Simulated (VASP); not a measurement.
Write the native input for VASP 6.6.1 that does the following.

- Task: single point
- Functional: LDA
- Potentials or basis: VASP PAW LDA potentials, release 64 (Fe)
- Cutoff: 600 eV
- k mesh: 22 × 22 × 22
- Occupations: fermi-dirac, width 0.05 eV
- Spin: collinear spin, ferromagnetic start
- Starting moments: [2.19] μB
- Dipole correction: no
- Further INCAR settings: ALGO = Normal; EDIFF = 1e-06; NBANDS = 14

The structure of Fe lies in POSCAR:

```
Fe
1.0
   -1.3753074488      1.3753074488      1.3753074488
    1.3753074488     -1.3753074488      1.3753074488
    1.3753074488      1.3753074488     -1.3753074488
Fe
1
Direct
    0.0000000000      0.0000000000      0.0000000000
```

These files were run (other wordings do the same):

INCAR

```
PREC     = Accurate       # precision mode
ENCUT    = 600            # plane-wave cutoff, eV
EDIFF    = 1E-6           # SCF threshold, eV
ISMEAR   = -1             # smearing method
SIGMA    = 0.05           # smearing width, eV
LREAL    = False          # projectors in reciprocal space
LASPH    = True           # aspherical terms in the spheres
NELM     = 200            # most SCF steps
ALGO     = Normal         # electronic algorithm
ISIF     = 2              # what is computed and relaxed
LWAVE    = False          # write WAVECAR
LCHARG   = False          # write CHGCAR
ISPIN    = 2              # spin polarisation
MAGMOM   = 2.19           # initial moments
LORBIT   = 11             # projections on sites
LMAXMIX  = 4              # l up to which the mixer works
GGA      = CA             # functional
NBANDS   = 14             # bands
GGA_COMPAT= False
```

KPOINTS

```
Automatic mesh
0
Gamma
  22 22 22
```

Potentials or basis: VASP PAW LDA potentials, release 64 (Fe).

The run is started by

```sh
$ cat potpaw_LDA.64/Fe/POTCAR > POTCAR
$ mpirun -np 1 vasp_std > vasp.out
```

It gave:

| Property | Result |
| --- | --- |
| Pressure | -1.2 GPa |
| Net moment | 1.95 μB per cell |
| Site moments | Fe +1.92 μB |
| Valence electrons inside the program's atomic spheres | Fe 7.48 |

Run time: 96 s on 1 thread of Intel Xeon 8481C, on a shared host, peak memory 0.2 GiB.
